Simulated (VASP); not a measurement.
# ZrSi7 (R3m) in VASP: a series of runs

Runs on ZrSi7. Level: PBE. Tasks: single point.

Everything below comes from runs of VASP 6.6.1. Logs are shortened: lines on timing, memory, paths and dates and some standing lists are left out, and cuts for length are marked.

## 1. The cell of the first run

It takes space group R3m (No. 160, trigonal). Conventional cell: a = 7.635 Å, b = 7.635 Å, c = 7.687 Å, α = 90.00°, β = 90.00°, γ = 120.00°. Zr (site symmetry 3m) has 13 Si at 2.80 to 2.89 Å within 3.7 Å. Si (site symmetry 1) has 7 Si at 2.50 to 3.05 Å and 2 Zr at 2.82 to 2.89 Å within 3.3 Å. Within 3.6 Å of Si (site symmetry 3m) lie 12 Si at 2.70 to 3.05 Å and 1 Zr at 2.80 Å.

The cell was generated, and may not be a known phase.

## 2. Single point, PBE

The input, INCAR:

```
SYSTEM = ZrSi7
  PREC = Accurate
  ENCUT = 500
  EDIFF = 1E-6
  ISMEAR = 0
  SIGMA = 0.1
  LREAL = .FALSE.
  LASPH = .TRUE.
  NELM = 120
  ALGO = Normal
  ISIF = 2
  LWAVE = .FALSE.
  LCHARG = .FALSE.
  GGA = PE
  NBANDS = 30
  GGA_COMPAT = .FALSE.
```

The input, KPOINTS:

```
Automatic mesh
0
G
  3 3 3
  0 0 0
```

The input, POSCAR:

```
ZrSi7
1.0
    3.8174450499      2.2040029272      2.5624236226
   -3.8174450499      2.2040029272      2.5624236226
    0.0000000000     -4.4080058544      2.5624236226
Zr Si
1 7
Direct
    0.7125874479      0.7125874479      0.7125874479
    0.1993241652      0.8613429861      0.5261706457
    0.5261706457      0.1993241652      0.8613429861
    0.8613429861      0.5261706457      0.1993241652
    0.5261706457      0.8613429861      0.1993241652
    0.8613429861      0.1993241652      0.5261706457
    0.1993241652      0.5261706457      0.8613429861
    0.0765798483      0.0765798483      0.0765798483
```

Potentials or basis: VASP PAW PBE potentials, release 64 (Zr_sv, Si).

On the command line:

```sh
> cat potpaw_PBE.64/Zr_sv/POTCAR potpaw_PBE.64/Si/POTCAR > POTCAR
> mpirun -np 1 vasp_std > vasp.out
```

OUTCAR:

```text
SYSTEM = ZrSi7
   PREC = Accurate
   ENCUT = 500
   EDIFF = 1E-6
   ISMEAR = 0
   LREAL = .FALSE.
   LASPH = .TRUE.
   NELM = 120
   ISIF = 2
   GGA = PE

 ion  position               nearest neighbor table
   1  0.713  0.713  0.713-   8 2.80   7 2.82   3 2.82   2 2.82   6 2.82   5 2.82   4 2.82   6 2.89
                             2 2.89   4 2.89   5 2.89   3 2.89   7 2.89
   2  0.199  0.861  0.526-   5 2.50   7 2.56   3 2.56   4 2.56   6 2.58   8 2.70   1 2.82   1 2.89
                             8 3.05
   3  0.526  0.199  0.861-   7 2.50   6 2.56   2 2.56   4 2.56   5 2.58   8 2.70   1 2.82   1 2.89
                             8 3.05
   4  0.861  0.526  0.199-   6 2.50   5 2.56   3 2.56   2 2.56   7 2.58   8 2.70   1 2.82   1 2.89
                             8 3.05
   5  0.526  0.861  0.199-   2 2.50   4 2.56   7 2.56   6 2.56   3 2.58   8 2.70   1 2.82   1 2.89
                             8 3.05
   6  0.861  0.199  0.526-   4 2.50   3 2.56   7 2.56   5 2.56   2 2.58   8 2.70   1 2.82   1 2.89
                             8 3.05
   7  0.199  0.526  0.861-   3 2.50   2 2.56   6 2.56   5 2.56   4 2.58   8 2.70   1 2.82   1 2.89
                             8 3.05
   8  0.077  0.077  0.077-   4 2.70   5 2.70   2 2.70   6 2.70   3 2.70   7 2.70   1 2.80   7 3.05
                             3 3.05   2 3.05   6 3.05   4 3.05   5 3.05

  LATTYP: Found a trigonal (rhomboedric) cell.
 ALAT       =     5.0986792833
 COS(alpha) =    -0.1211408958

  Lattice vectors:

 A1 = (   3.8174450499,   2.2040029272,   2.5624236226)
 A2 = (  -3.8174450499,   2.2040029272,   2.5624236226)
 A3 = (   0.0000000000,  -4.4080058544,   2.5624236226)

Analysis of symmetry for initial positions (statically):
=====================================================================
 Subroutine PRICEL returns:
 Original cell was already a primitive cell.

 Routine SETGRP: Setting up the symmetry group for a
 trigonal (rhombohedral) supercell.

 Subroutine GETGRP returns: Found  6 space group operations
 (whereof  6 operations were pure point group operations)
 out of a pool of 12 trial point group operations.

The static configuration has the point symmetry C_3v.

Analysis of symmetry for dynamics (positions and initial velocities):
=====================================================================
 Subroutine PRICEL returns:
 Original cell was already a primitive cell.

 Routine SETGRP: Setting up the symmetry group for a
 trigonal (rhombohedral) supercell.

 Subroutine GETGRP returns: Found  6 space group operations
 (whereof  6 operations were pure point group operations)
 out of a pool of 12 trial point group operations.

The dynamic configuration has the point symmetry C_3v.

 Subroutine INISYM returns: Found  6 space group operations
 (whereof  6 operations are pure point group operations),
 and found     1 'primitive' translations

----------------------------------------------------------------------------------------

                                     Primitive cell

  volume of cell :     129.3562

  direct lattice vectors                    reciprocal lattice vectors
     3.817445050  2.204002927  2.562423623     0.130977655  0.075619984  0.130085178
    -3.817445050  2.204002927  2.562423623    -0.130977655  0.075619984  0.130085178
     0.000000000 -4.408005854  2.562423623     0.000000000 -0.151239969  0.130085178

  length of vectors
     5.098679283  5.098679283  5.098679283     0.199488550  0.199488550  0.199488550

  position of ions in fractional coordinates (direct lattice)
     0.712587448  0.712587448  0.712587448
     0.199324165  0.861342986  0.526170646
     0.526170646  0.199324165  0.861342986
     0.861342986  0.526170646  0.199324165
     0.526170646  0.861342986  0.199324165
     0.861342986  0.199324165  0.526170646
     0.199324165  0.526170646  0.861342986
     0.076579848  0.076579848  0.076579848

  ion indices of the primitive-cell ions
   primitive index   ion index
                 1           1
                 2           2
                 3           3
                 4           4
                 5           5
                 6           6
                 7           7
                 8           8

----------------------------------------------------------------------------------------

 KPOINTS: Automatic mesh

Automatic generation of k-mesh.
 Grid dimensions read from file:
 generate k-points for:    3    3    3

 Generating k-lattice:

  Cartesian coordinates                     Fractional coordinates (reciprocal lattice)
     0.043659218  0.025206661  0.043361726     0.333333333  0.000000000  0.000000000
    -0.043659218  0.025206661  0.043361726     0.000000000  0.333333333  0.000000000
     0.000000000 -0.050413323  0.043361726     0.000000000  0.000000000  0.333333333

  Length of vectors
     0.066496183  0.066496183  0.066496183

  Shift w.r.t. Gamma in fractional coordinates (k-lattice)
     0.000000000  0.000000000  0.000000000

 Subroutine IBZKPT returns following result:
 ===========================================

 Found      6 irreducible k-points:

 Following reciprocal coordinates:
            Coordinates               Weight
  0.000000  0.000000  0.000000      1.000000
  0.333333  0.000000 -0.000000      6.000000
  0.333333  0.333333 -0.000000      6.000000
 -0.333333  0.333333  0.000000      6.000000
  0.333333  0.333333  0.333333      2.000000
 -0.333333  0.333333  0.333333      6.000000
   k-points           NKPTS =      6   k-points in BZ     NKDIM =      6   number of bands    NBANDS=     30
   number of dos      NEDOS =    301   number of ions     NIONS =      8
   total plane-waves  NPLWV =  64000
   dimension x,y,z NGX =    40 NGY =   40 NGZ =   40
   dimension x,y,z NGXF=    80 NGYF=   80 NGZF=   80
   ions per type =               1   7
   NGX,Y,Z   is equivalent  to a cutoff of  13.04, 13.04, 13.04 a.u.
   NGXF,Y,Z  is equivalent  to a cutoff of  26.08, 26.08, 26.08 a.u.
 SYSTEM =  ZrSi7
   PREC   = accura    normal or accurate (medium, high low for compatibility)
   ISTART =      0    job   : 0-new  1-cont  2-samecut
   ICHARG =      2    charge: 1-file 2-atom 10-const
   ISPIN  =      1    spin polarized calculation?
   LNONCOLLINEAR =      F non collinear calculations
   LSORBIT =      F    spin-orbit coupling
   LASPH  =      T    aspherical Exc in radial PAW
   ENCUT  =  500.0 eV  36.75 Ry    6.06 a.u.   9.30  9.30  9.30*2*pi/ulx,y,z
   NELM   =    120;   NELMIN=  2; NELMDL= -5     # of ELM steps
   EDIFF  = 0.1E-05   stopping-criterion for ELM
   LREAL  =      F    real-space projection
   EDIFFG = 0.1E-04   stopping-criterion for IOM
   NSW    =      0    number of steps for IOM
   IBRION =     -1    ionic relax: 0-MD 1-quasi-New 2-CG
   NFREE  =      0    steps in history (QN), initial steepest desc. (CG)
   ISIF   =      2    stress and relaxation
   ISYM   =      2    0-nonsym 1-usesym 2-fastsym
   POTIM  = 0.5000    time-step for ionic-motion
   TEBEG  =    0.0;   TEEND  =   0.0 temperature during run
   PSTRESS=    0.0 pullay stress
   NELECT =      40.0000    total number of electrons
   NUPDOWN=      -1.0000    fix difference up-down
   EMIN   =  10.00;   EMAX   =-10.00  energy-range for DOS
   EFERMI =   0.00;   METHOD = LEGACY
   ISMEAR =     0;   SIGMA  =   0.10  broadening in eV -4-tet -1-fermi 0-gaus
   EFERMI_NEDOS =   21; number of points for ismear=-14 and -15
   IALGO  =     38    algorithm
   IMIX   =      4    mixing-type and parameters
     AMIX     =   0.40;   BMIX     =  1.00
     AMIX_MAG =   1.60;   BMIX_MAG =  1.00
  volume/ion in A,a.u.               =      16.17       109.12
  Fermi-wavevector in a.u.,A,eV,Ry     =   1.107046  2.092014 16.674640  1.225551
  Thomas-Fermi vector in A             =   2.243555
   LORBIT       =      0    0 simple, 1 ext, 2 COOP (PROOUT), +10 PAW based schemes
   GGA     = PE    functional components
   LHFCALC =     F    Hartree Fock is set to
   AEXX    =    0.0000 exact exchange contribution
   IVDW    =     0    specifies the selected vdW correction
   LEPSILON=     F    determine dielectric tensor
   LRPA    =     F    only Hartree local field effects (RPA)
 non-spin polarized calculation
 Gauss-broadening in eV      SIGMA  =   0.10
  energy-cutoff  :      500.00
  volume of cell :      129.36
 maximum number of plane-waves:      3303
 NGX is ok and might be reduce to    40

 number of electron      40.0000004 magnetization

 Free energy of the ion-electron system (eV)
  ---------------------------------------------------
  ext. energy  EPLUGINS =         0.00000000
  ---------------------------------------------------
  free energy    TOTEN  =       -46.09392531 eV

  energy without entropy =      -46.07458460  energy(sigma->0) =      -46.08425495

 E-fermi :   9.4661     XC(G=0): -10.8853

 val. band max:        9.3925876901   @ k =   0.3333   0.3333   0.3333
 cond. band min:       9.5441021727   @ k =  -0.3333   0.3333   0.3333
 fundamental gap:      0.1515144826
 Fermi energy:         9.4660832072

 k-point     1 :       0.0000    0.0000    0.0000
  band No.  band energies     occupation
      1     -39.5802      2.00000
      2     -17.7474      2.00000
      3     -17.7474      2.00000
      4     -17.6692      2.00000
      5      -4.0065      2.00000
      6       0.6908      2.00000
[... 22 lines left out ...]
     29      12.8676      0.00000
     30      13.5330      0.00000

 k-point     2 :       0.3333    0.0000   -0.0000
  band No.  band energies     occupation
      1     -39.5801      2.00000
      2     -17.7531      2.00000
      3     -17.7466      2.00000
      4     -17.6707      2.00000
      5      -3.3825      2.00000
      6      -1.5159      2.00000
[... 124 lines left out ...]
 k-point     6 :      -0.3333    0.3333    0.3333
  band No.  band energies     occupation
      1     -39.5799      2.00000
      2     -17.7544      2.00000
      3     -17.7542      2.00000
      4     -17.6736      2.00000
      5      -2.3643      2.00000
      6      -0.9162      2.00000
[... 22 lines left out ...]
     29      12.6715      0.00000
     30      13.6374      0.00000

------------------------ aborting loop because EDIFF is reached ----------------------------------------

  FORCE on cell =-STRESS in cart. coord.  units (eV):
  Direction    XX          YY          ZZ          XY          YZ          ZX
  --------------------------------------------------------------------------------------
  -------------------------------------------------------------------------------------
  Total        0.0080634      0.0080634     -0.0819711      0.0000000      0.0000000      0.0000000
  in kB        0.0998721      0.0998721     -1.0152766      0.0000000      0.0000000      0.0000000
  external PRESSURE =      -0.2718442 kB  Pullay stress =       0.0000000 kB

 VOLUME and BASIS-vectors are now :
 -----------------------------------------------------------------------------
  energy-cutoff  :      500.00
  volume of cell :      129.36
      direct lattice vectors                 reciprocal lattice vectors
     3.817445050  2.204002927  2.562423623     0.130977655  0.075619984  0.130085178
    -3.817445050  2.204002927  2.562423623    -0.130977655  0.075619984  0.130085178
     0.000000000 -4.408005854  2.562423623     0.000000000 -0.151239969  0.130085178

 POSITION                                       TOTAL-FORCE (eV/Angst)
 -----------------------------------------------------------------------------------
      0.00000      0.00000      5.47785         0.000000      0.000000      0.027164
     -2.52722      0.01835      4.06615         0.000708     -0.009280     -0.000985
      1.24772     -2.19781      4.06615         0.007683      0.005253     -0.000985
      1.27950      2.17946      4.06615        -0.008390      0.004027     -0.000985
     -1.27950      2.17946      4.06615         0.008390      0.004027     -0.000985
      2.52722      0.01835      4.06615        -0.000708     -0.009280     -0.000985
     -1.24772     -2.19781      4.06615        -0.007683      0.005253     -0.000985
      0.00000      0.00000      0.58869         0.000000     -0.000000     -0.021254
 -----------------------------------------------------------------------------------
    total drift:                               -0.000000     -0.000000     -0.000128

  FREE ENERGIE OF THE ION-ELECTRON SYSTEM (eV)
  ---------------------------------------------------
  free  energy   TOTEN  =       -46.0939253117 eV

  energy  without entropy=      -46.0745845971  energy(sigma->0) =      -46.08425495
```

It took 26 s on 1 thread of Intel Xeon 8481C, shared host; peak memory 0.24 GiB.

What came out:

```yaml
Free_energy: -46.0939 eV
Pressure: 0.0 GPa
Largest_force: 0.027 eV/Å
Band_gap_on_the_k_mesh: zero (bands 20 and 21 overlap by 1.49 eV)
```

Forces in eV/Å, atoms in the order of the input:
```
Zr   0.000  0.000  0.027
Si   0.001 -0.009 -0.001
Si   0.008  0.005 -0.001
Si  -0.008  0.004 -0.001
Si   0.008  0.004 -0.001
Si  -0.001 -0.009 -0.001
Si  -0.008  0.005 -0.001
Si   0.000  0.000 -0.021
```

Stress tensor (GPa, compression positive):
```
 0.01  0.00  0.00
 0.00  0.01  0.00
 0.00  0.00 -0.10
```

Caveat: the k points lie up to 0.42 Å⁻¹ apart, too coarse for converged energies and pressures of a metal.

## 3. Single point, PBE

This run uses another cell than the first one, of 16.42 Å³/atom.

INCAR is that of step 2.

The input, KPOINTS:

```
regular mesh
0
G
  3 3 3
  0 0 0
```

The input, POSCAR:

```
ZrSi7
1.0
    3.8287654095      2.2105387398      2.5873946445
   -3.8287654095      2.2105387398      2.5873946445
    0.0000000000     -4.4210774797      2.5873946445
Zr Si
1 7
Direct
    0.7121936891      0.7121936891      0.7121936891
    0.2015197547      0.8628420732      0.5260388968
    0.5260388968      0.2015197547      0.8628420732
    0.8628420732      0.5260388968      0.2015197547
    0.5260388968      0.8628420732      0.2015197547
    0.8628420732      0.2015197547      0.5260388968
    0.2015197547      0.5260388968      0.8628420732
    0.0698477516      0.0698477516      0.0698477516
```

Potentials or basis: VASP PAW PBE potentials, release 64 (Zr_sv, Si).

On the command line:

```sh
> cat potpaw_PBE.64/Zr_sv/POTCAR potpaw_PBE.64/Si/POTCAR > POTCAR
> mpirun -np 1 vasp_std > vasp.out
```

OUTCAR:

```text
SYSTEM = ZrSi7
   PREC = Accurate
   ENCUT = 500
   EDIFF = 1E-6
   ISMEAR = 0
   LREAL = .FALSE.
   LASPH = .TRUE.
   NELM = 120
   ISIF = 2
   GGA = PE

 ion  position               nearest neighbor table
   1  0.712  0.712  0.712-   8 2.78   6 2.84   2 2.84   7 2.84   3 2.84   5 2.84   4 2.84   3 2.90
                             7 2.90   2 2.90   6 2.90   4 2.90   5 2.90
   2  0.202  0.863  0.526-   5 2.49   7 2.58   4 2.59   3 2.59   6 2.59   8 2.72   1 2.84   1 2.90
                             8 3.04
   3  0.526  0.202  0.863-   7 2.49   6 2.58   2 2.59   4 2.59   5 2.59   8 2.72   1 2.84   1 2.90
                             8 3.04
[... 401 lines left out ...]
  in kB      -13.2553221    -13.2553221    -22.2912600     -0.0000000      0.0000000      0.0000000
  external PRESSURE =     -16.2673014 kB  Pullay stress =       0.0000000 kB

 VOLUME and BASIS-vectors are now :
 -----------------------------------------------------------------------------
  energy-cutoff  :      500.00
  volume of cell :      131.39
      direct lattice vectors                 reciprocal lattice vectors
     3.828765409  2.210538740  2.587394644     0.130590398  0.075396402  0.128829722
    -3.828765409  2.210538740  2.587394644    -0.130590398  0.075396402  0.128829722
     0.000000000 -4.421077480  2.587394644     0.000000000 -0.150792803  0.128829722

 POSITION                                       TOTAL-FORCE (eV/Angst)
 -----------------------------------------------------------------------------------
      0.00000     -0.00000      5.52818         0.000000     -0.000000      0.057002
     -2.53205      0.02715      4.11499        -0.066619     -0.091306     -0.039769
      1.24251     -2.20640      4.11499         0.112382     -0.012041     -0.039769
      1.28954      2.17924      4.11499        -0.045764      0.103346     -0.039769
     -1.28954      2.17924      4.11499         0.045764      0.103346     -0.039769
      2.53205      0.02715      4.11499         0.066619     -0.091306     -0.039769
     -1.24251     -2.20640      4.11499        -0.112382     -0.012041     -0.039769
      0.00000     -0.00000      0.54217         0.000000     -0.000000      0.181614
 -----------------------------------------------------------------------------------
    total drift:                                0.000000     -0.000000     -0.000113

  FREE ENERGIE OF THE ION-ELECTRON SYSTEM (eV)
  ---------------------------------------------------
  free  energy   TOTEN  =       -46.0730486418 eV

  energy  without entropy=      -46.0548283583  energy(sigma->0) =      -46.06393850
```

stdout:

```text
POSCAR found type information on POSCAR ZrSi
 POSCAR found :  2 types and       8 ions
 scaLAPACK will be used
 LDA part: xc-table for (Slater+PW92), standard interpolation
 POSCAR, INCAR and KPOINTS ok, starting setup
 FFT: planning ... GRIDC
 FFT: planning ... GRID_SOFT
 FFT: planning ... GRID
 WAVECAR not read
 entering main loop
```

It took 23 s on 1 thread of Intel Xeon 8481C, shared host; peak memory 0.24 GiB.

What came out:

| Item | Value |
| --- | --- |
| Free energy | -46.0730 eV |
| Pressure | -1.6 GPa |
| Largest force | 0.182 eV/Å |
| Band gap on the k mesh | zero (bands 20 and 21 overlap by 1.51 eV) |

Forces in eV/Å, atoms in the order of the input:
```
Zr   0.000  0.000  0.057
Si  -0.067 -0.091 -0.040
Si   0.112 -0.012 -0.040
Si  -0.046  0.103 -0.040
Si   0.046  0.103 -0.040
Si   0.067 -0.091 -0.040
Si  -0.112 -0.012 -0.040
Si   0.000  0.000  0.182
```

Stress tensor (GPa, compression positive):
```
-1.33  0.00  0.00
 0.00 -1.33  0.00
 0.00  0.00 -2.23
```

Caveat: the k points lie up to 0.42 Å⁻¹ apart, too coarse for converged energies and pressures of a metal.

The gap in the log of VASP goes by the Fermi energy; the results here count the filled bands.